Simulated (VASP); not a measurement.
Wanted: the native input for a VASP 6.6.1 run.

```
Task                   : single point
Functional             : LDA
Potentials or basis    : VASP PAW LDA potentials, release 64 (Zr_sv, S, H)
Cutoff                 : 400 eV
k mesh                 : 2 × 2 × 1
Occupations            : gaussian, width 0.05 eV
Spin                   : collinear spin, zero start
Starting moments       : [0.0, 0.0, 0.0, 0.0, 0.0, 0.0, 0.0, 0.0, 0.0, 0.0, 0.0, 0.0, 0.0] μB
Dipole correction      : no
Further INCAR settings : ALGO = Normal; EDIFF = 1e-06; NBANDS = 64; NELMDL = -8
```

The structure of Zr4HS8 lies in POSCAR:

```
Zr4HS8
1.0
    7.3600000000      0.0000000000      0.0000000000
   -3.6800000000      6.3739470000      0.0000000000
    0.0000000000      0.0000000000     15.9000000000
Zr S H
4 8 1
Direct
    0.0062346189      0.0096004877      0.1441027044
    0.0212853268      0.5158434797      0.1460225786
    0.5260933224      0.0115852862      0.1414435849
    0.5302199210      0.5357452768      0.1490741509
    0.3501156314      0.1731652303      0.2357575472
    0.1937390559      0.3493147966      0.0620669182
    0.3559166819      0.6901368963      0.2367993711
    0.1864812799      0.8516098424      0.0574888679
    0.8509648081      0.1820845074      0.2354547799
    0.6828220938      0.3521841333      0.0604218239
    0.8570341028      0.6877733687      0.2374785535
    0.6851887285      0.8442133265      0.0516470440
    0.3212670204      0.1096690951      0.3170851572
```

The input as run:

INCAR

```
SYSTEM = Zr4HS8
PREC = Accurate
ENCUT = 400
EDIFF = 1E-6
ISMEAR = 0
SIGMA = 0.05
LREAL = .FALSE.
LASPH = .TRUE.
NELM = 200
ALGO = Normal
ISIF = 2
LWAVE = .FALSE.
LCHARG = .FALSE.
ISPIN = 2
MAGMOM = 0 0 0 0 0 0 0 0 0 0 0 0 0
LORBIT = 11
LMAXMIX = 4
NBANDS = 64
GGA_COMPAT = .FALSE.
NELMDL = -8
```

KPOINTS

```
Automatic mesh
0
G
  2 2 1
  0 0 0
```

Potentials or basis: VASP PAW LDA potentials, release 64 (Zr_sv, S, H).

Command:

```sh
$ cat potpaw_LDA.64/Zr_sv/POTCAR potpaw_LDA.64/S/POTCAR potpaw_LDA.64/H/POTCAR > POTCAR
$ mpirun -np 1 vasp_std > vasp.out
```

It gave:

The largest force is 0.200 eV/Å and the net moment is 0.00 μB per cell. The valence electrons inside the program's atomic spheres are Zr 9.71, 9.68, 9.72 (each value once); S 3.80, 3.75, 3.76 (each value once); H 0.56.

Caveat: the k points lie up to 0.49 Å⁻¹ apart; there is no dipole correction, which matters where the two faces differ; no moment was typed at the start, so none could form.

Run time: 13 min on 1 thread of Oxide Virtual Turin-like Processor, with other jobs on the host, peak memory 0.54 GiB.
